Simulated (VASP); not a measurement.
# Mn3Si (Fm-3m) in VASP: single point with LDA

Aim: the single point of Mn3Si with LDA.

Program: VASP 6.6.1. These are calculated values, not measurements. Logs are shortened: lines on timing, memory, paths and dates and some standing lists are left out, and cuts for length are marked.

### 1 The cell of the first run

It takes space group Fm-3m (No. 225, cubic). Conventional cell: a = 5.525 Å, b = 5.525 Å, c = 5.525 Å, α = 90.00°, β = 90.00°, γ = 90.00°. Mn (site symmetry m-3m) has 8 Mn at 2.39 Å and 6 Si at 2.76 Å within 3.2 Å. Within 3.2 Å of Mn (site symmetry -43m) lie 10 Mn at 2.39 to 2.76 Å and 4 Si at 2.39 Å. Within 3.2 Å of Si (site symmetry m-3m) lie 14 Mn at 2.39 to 2.76 Å.

### 2 Single point, LDA, collinear spin, ferrimagnetic start (10.54 Å³/atom)

File INCAR:

```
SYSTEM = Mn3Si
PREC = Accurate ; ENCUT = 500
EDIFF = 1E-6 ; ISMEAR = 0
SIGMA = 0.05 ; LREAL = .False.
LASPH = .True. ; NELM = 200
ALGO = Normal ; ISIF = 2
LWAVE = .False. ; LCHARG = .False.
ISPIN = 2 ; MAGMOM = 2.64 -0.8 -0.8 0
LORBIT = 11 ; LMAXMIX = 4
GGA = CA ; NBANDS = 34
GGA_COMPAT = .False.
```

File KPOINTS:

```
regular mesh
0
Gamma
  12 12 12
  0 0 0
```

File POSCAR:

```
Mn3Si
1.0
    0.0000000000      2.7622651294      2.7622651294
    2.7622651294      0.0000000000      2.7622651294
    2.7622651294      2.7622651294      0.0000000000
Mn Si
3 1
Direct
    0.5000000000      0.5000000000      0.5000000000
    0.2500000000      0.2500000000      0.2500000000
    0.7500000000      0.7500000000      0.7500000000
    0.0000000000      0.0000000000      0.0000000000
```

Potentials or basis: VASP PAW LDA potentials, release 64 (Mn_pv, Si).

Run with:

```sh
cat potpaw_LDA.64/Mn_pv/POTCAR potpaw_LDA.64/Si/POTCAR > POTCAR
mpirun -np 1 vasp_std > vasp.out
```

OUTCAR:

```text
SYSTEM = Mn3Si
   PREC = Accurate
   ENCUT = 500
   EDIFF = 1E-6
   ISMEAR = 0
   LREAL = .False.
   LASPH = .True.
   NELM = 200
   ISIF = 2
   ISPIN = 2
   LORBIT = 11
   GGA = CA

 ion  position               nearest neighbor table
   1  0.500  0.500  0.500-   2 2.39   3 2.39   2 2.39   2 2.39   2 2.39   3 2.39   3 2.39   3 2.39
                             4 2.76   4 2.76   4 2.76   4 2.76   4 2.76   4 2.76
   2  0.250  0.250  0.250-   1 2.39   4 2.39   4 2.39   4 2.39   4 2.39   1 2.39   1 2.39   1 2.39
                             3 2.76   3 2.76   3 2.76   3 2.76   3 2.76   3 2.76
   3  0.750  0.750  0.750-   1 2.39   4 2.39   1 2.39   1 2.39   1 2.39   4 2.39   4 2.39   4 2.39
                             2 2.76   2 2.76   2 2.76   2 2.76   2 2.76   2 2.76
   4  0.000  0.000  0.000-   2 2.39   3 2.39   3 2.39   3 2.39   3 2.39   2 2.39   2 2.39   2 2.39
                             1 2.76   1 2.76   1 2.76   1 2.76   1 2.76   1 2.76

  LATTYP: Found a face centered cubic cell.
 ALAT       =     5.5245302588

  Lattice vectors:

 A1 = (   0.0000000000,   2.7622651294,   2.7622651294)
 A2 = (   2.7622651294,   0.0000000000,   2.7622651294)
 A3 = (   2.7622651294,   2.7622651294,   0.0000000000)

Analysis of symmetry for initial positions (statically):
=====================================================================
 Subroutine PRICEL returns:
 Original cell was already a primitive cell.

 Routine SETGRP: Setting up the symmetry group for a
 face centered cubic supercell.

 Subroutine GETGRP returns: Found 48 space group operations
 (whereof 48 operations were pure point group operations)
 out of a pool of 48 trial point group operations.

The static configuration has the point symmetry O_h .

Analysis of symmetry for dynamics (positions and initial velocities):
=====================================================================
 Subroutine PRICEL returns:
 Original cell was already a primitive cell.

 Routine SETGRP: Setting up the symmetry group for a
 face centered cubic supercell.

 Subroutine GETGRP returns: Found 48 space group operations
 (whereof 48 operations were pure point group operations)
 out of a pool of 48 trial point group operations.

The dynamic configuration has the point symmetry O_h .

Analysis of structural, dynamic, and magnetic symmetry:
=====================================================================
 Subroutine PRICEL returns:
 Original cell was already a primitive cell.

 Routine SETGRP: Setting up the symmetry group for a
 face centered cubic supercell.

 Subroutine GETGRP returns: Found 48 space group operations
 (whereof 48 operations were pure point group operations)
 out of a pool of 48 trial point group operations.

The overall configuration has the point symmetry O_h .

 Subroutine INISYM returns: Found 48 space group operations
 (whereof 48 operations are pure point group operations),
 and found     1 'primitive' translations

----------------------------------------------------------------------------------------

                                     Primitive cell

  volume of cell :      42.1528

  direct lattice vectors                    reciprocal lattice vectors
     0.000000000  2.762265129  2.762265129    -0.181010865  0.181010865  0.181010865
     2.762265129  0.000000000  2.762265129     0.181010865 -0.181010865  0.181010865
     2.762265129  2.762265129  0.000000000     0.181010865  0.181010865 -0.181010865

  length of vectors
     3.906432809  3.906432809  3.906432809     0.313520015  0.313520015  0.313520015

  position of ions in fractional coordinates (direct lattice)
     0.500000000  0.500000000  0.500000000
     0.250000000  0.250000000  0.250000000
     0.750000000  0.750000000  0.750000000
     0.000000000  0.000000000  0.000000000

  ion indices of the primitive-cell ions
   primitive index   ion index
                 1           1
                 2           2
                 3           3
                 4           4

----------------------------------------------------------------------------------------

 KPOINTS: regular mesh

Automatic generation of k-mesh.
 Grid dimensions read from file:
 generate k-points for:   12   12   12

 Generating k-lattice:

  Cartesian coordinates                     Fractional coordinates (reciprocal lattice)
    -0.015084239  0.015084239  0.015084239     0.083333333  0.000000000  0.000000000
     0.015084239 -0.015084239  0.015084239     0.000000000  0.083333333  0.000000000
     0.015084239  0.015084239 -0.015084239     0.000000000  0.000000000  0.083333333

  Length of vectors
     0.026126668  0.026126668  0.026126668

  Shift w.r.t. Gamma in fractional coordinates (k-lattice)
     0.000000000  0.000000000  0.000000000

 Subroutine IBZKPT returns following result:
 ===========================================

 Found     72 irreducible k-points:

 Following reciprocal coordinates:
            Coordinates               Weight
  0.000000  0.000000  0.000000      1.000000
  0.083333  0.000000  0.000000      8.000000
  0.166667  0.000000  0.000000      8.000000
  0.250000  0.000000  0.000000      8.000000
  0.333333  0.000000  0.000000      8.000000
  0.416667  0.000000  0.000000      8.000000
[... 16 lines left out ...]
  0.500000  0.166667  0.000000     24.000000
 -0.416667  0.166667  0.000000     24.000000
 [... further k-points ...]
   k-points           NKPTS =     72   k-points in BZ     NKDIM =     72   number of bands    NBANDS=     34
   number of dos      NEDOS =    301   number of ions     NIONS =      4
   total plane-waves  NPLWV =  21952
   dimension x,y,z NGX =    28 NGY =   28 NGZ =   28
   dimension x,y,z NGXF=    56 NGYF=   56 NGZF=   56
   ions per type =               3   1
   NGX,Y,Z   is equivalent  to a cutoff of  11.92, 11.92, 11.92 a.u.
   NGXF,Y,Z  is equivalent  to a cutoff of  23.83, 23.83, 23.83 a.u.
 SYSTEM =  Mn3Si
   PREC   = accura    normal or accurate (medium, high low for compatibility)
   ISTART =      0    job   : 0-new  1-cont  2-samecut
   ICHARG =      2    charge: 1-file 2-atom 10-const
   ISPIN  =      2    spin polarized calculation?
   LNONCOLLINEAR =      F non collinear calculations
   LSORBIT =      F    spin-orbit coupling
   LASPH  =      T    aspherical Exc in radial PAW
   ENCUT  =  500.0 eV  36.75 Ry    6.06 a.u.   7.12  7.12  7.12*2*pi/ulx,y,z
   NELM   =    200;   NELMIN=  2; NELMDL= -5     # of ELM steps
   EDIFF  = 0.1E-05   stopping-criterion for ELM
   LREAL  =      F    real-space projection
[... 7 lines left out ...]
   TEBEG  =    0.0;   TEEND  =   0.0 temperature during run
   PSTRESS=    0.0 pullay stress
   NELECT =      43.0000    total number of electrons
   NUPDOWN=      -1.0000    fix difference up-down
   EMIN   =  10.00;   EMAX   =-10.00  energy-range for DOS
   EFERMI =   0.00;   METHOD = LEGACY
   ISMEAR =     0;   SIGMA  =   0.05  broadening in eV -4-tet -1-fermi 0-gaus
   EFERMI_NEDOS =   21; number of points for ismear=-14 and -15
   IALGO  =     38    algorithm
   IMIX   =      4    mixing-type and parameters
     AMIX     =   0.40;   BMIX     =  1.00
     AMIX_MAG =   1.60;   BMIX_MAG =  1.00
  volume/ion in A,a.u.               =      10.54        71.12
  Fermi-wavevector in a.u.,A,eV,Ry     =   1.647994  3.114257 36.951848  2.715884
  Thomas-Fermi vector in A             =   2.737359
   LORBIT       =     11    0 simple, 1 ext, 2 COOP (PROOUT), +10 PAW based schemes
   GGA     = CA    functional components
   LHFCALC =     F    Hartree Fock is set to
   AEXX    =    0.0000 exact exchange contribution
   IVDW    =     0    specifies the selected vdW correction
   LEPSILON=     F    determine dielectric tensor
   LRPA    =     F    only Hartree local field effects (RPA)
 spin polarized calculation
 Gauss-broadening in eV      SIGMA  =   0.05
  energy-cutoff  :      500.00
  volume of cell :       42.15
 maximum number of plane-waves:      1090
   NGX = 15   NGY = 15   NGZ = 15

 number of electron      42.9999965 magnetization       1.3152511

 Free energy of the ion-electron system (eV)
  ---------------------------------------------------
  ext. energy  EPLUGINS =         0.00000000
  ---------------------------------------------------
  free energy    TOTEN  =       -37.68273688 eV

  energy without entropy =      -37.67492376  energy(sigma->0) =      -37.67883032

 E-fermi :  11.5304     XC(G=0): -13.9936

 val. band max:       11.5280452993   @ k =   0.3333   0.0833   0.0000
 cond. band min:      11.5304785164   @ k =   0.1667   0.1667   0.0000
 fundamental gap:      0.0024332170
 Fermi energy:        11.5304363378

 spin component 1

 k-point     1 :       0.0000    0.0000    0.0000
  band No.  band energies     occupation
      1     -37.0664      1.00000
      2     -37.0664      1.00000
      3     -37.0664      1.00000
      4     -35.7679      1.00000
      5     -35.7679      1.00000
      6     -35.7679      1.00000
[... 853 lines left out ...]
     32      22.2141      0.00000
     33      22.9309      0.00000

 [... further k-points ...]

 spin component 2

 k-point     1 :       0.0000    0.0000    0.0000
  band No.  band energies     occupation
      1     -35.9554      1.00000
      2     -35.9554      1.00000
      3     -35.9554      1.00000
      4     -35.9132      1.00000
      5     -35.9132      1.00000
      6     -35.9132      1.00000
[... 853 lines left out ...]
     32      22.3084      0.00000
     33      23.0012      0.00000

 [... further k-points ...]

 [bands above 33 left out]

------------------------ aborting loop because EDIFF is reached ----------------------------------------

  FORCE on cell =-STRESS in cart. coord.  units (eV):
  Direction    XX          YY          ZZ          XY          YZ          ZX
  --------------------------------------------------------------------------------------
  -------------------------------------------------------------------------------------
  Total       -1.2133672     -1.2133672     -1.2133672     -0.0000000     -0.0000000      0.0000000
  in kB      -46.1186681    -46.1186681    -46.1186681     -0.0000000     -0.0000000      0.0000000
  external PRESSURE =     -46.1186681 kB  Pullay stress =       0.0000000 kB

 VOLUME and BASIS-vectors are now :
 -----------------------------------------------------------------------------
  energy-cutoff  :      500.00
  volume of cell :       42.15
      direct lattice vectors                 reciprocal lattice vectors
     0.000000000  2.762265129  2.762265129    -0.181010865  0.181010865  0.181010865
     2.762265129  0.000000000  2.762265129     0.181010865 -0.181010865  0.181010865
     2.762265129  2.762265129  0.000000000     0.181010865  0.181010865 -0.181010865

 POSITION                                       TOTAL-FORCE (eV/Angst)
 -----------------------------------------------------------------------------------
      2.76227      2.76227      2.76227         0.000000      0.000000     -0.000000
      1.38113      1.38113      1.38113         0.000000      0.000000      0.000000
      4.14340      4.14340      4.14340        -0.000000     -0.000000     -0.000000
      0.00000      0.00000      0.00000         0.000000      0.000000     -0.000000
 -----------------------------------------------------------------------------------
    total drift:                                0.000000      0.000000      0.000000

  FREE ENERGIE OF THE ION-ELECTRON SYSTEM (eV)
  ---------------------------------------------------
  free  energy   TOTEN  =       -37.6827368829 eV

  energy  without entropy=      -37.6749237557  energy(sigma->0) =      -37.67883032

 total charge

# of ion       s       p       d       tot
------------------------------------------
    1        0.412   6.419   5.179  12.010
    2        0.370   6.413   5.343  12.126
    3        0.370   6.413   5.343  12.126
    4        0.734   0.954   0.000   1.687
--------------------------------------------------
tot          1.887  20.198  15.865  37.950

 magnetization (x)

# of ion       s       p       d       tot
------------------------------------------
    1        0.011   0.014   1.655   1.679
    2       -0.002  -0.007  -0.201  -0.211
    3       -0.002  -0.007  -0.201  -0.211
    4        0.016   0.007   0.000   0.022
--------------------------------------------------
tot          0.022   0.006   1.253   1.280
```

It took 8.5 min on 1 thread of Oxide Virtual Turin-like, shared host; peak memory 0.21 GiB.

What came out:

```yaml
Free_energy: -37.6827 eV
Pressure: -4.6 GPa
Net_moment: 1.32 μB per cell
Site_moments: Mn +1.68, -0.21 (each value once); Si +0.02 μB
Valence_electrons_inside_the_program's_atomic_spheres: Mn 12.01, 12.13 (each value once); Si 1.69
```

Levels at points of the mesh, in eV from the Fermi level:
Spin up:
```tsv
k point	band 19	band 20	band 21	band 22	band 23	band 24	band 25	band 26
(0.00, 0.00, 0.00)	0.14	0.14	0.52	0.52	0.52	1.26	1.26	4.57
(0.50, 0.00, 0.00)	-0.85	-0.85	-0.78	0.02	0.02	0.59	0.59	0.91
(0.50, 0.50, 0.00)	-1.99	-0.51	-0.39	-0.39	0.27	0.52	0.87	0.87
```
Spin down:
| k point | band 17 | band 18 | band 19 | band 20 | band 21 | band 22 | band 23 | band 24 | band 25 | band 26 |
| --- | --- | --- | --- | --- | --- | --- | --- | --- | --- | --- |
| (0.00, 0.00, 0.00) | -1.80 | -1.80 | 0.40 | 0.40 | 0.40 | 1.13 | 1.13 | 1.34 | 1.34 | 4.76 |
| (0.50, 0.00, 0.00) | -1.92 | -1.92 | -1.00 | -1.00 | -0.89 | 0.93 | 0.93 | 1.25 | 1.25 | 1.44 |
| (0.50, 0.50, 0.00) | -2.18 | -2.18 | -0.48 | -0.48 | -0.39 | 0.32 | 0.81 | 1.07 | 1.18 | 1.36 |

Caveat: the cell stands under tension.
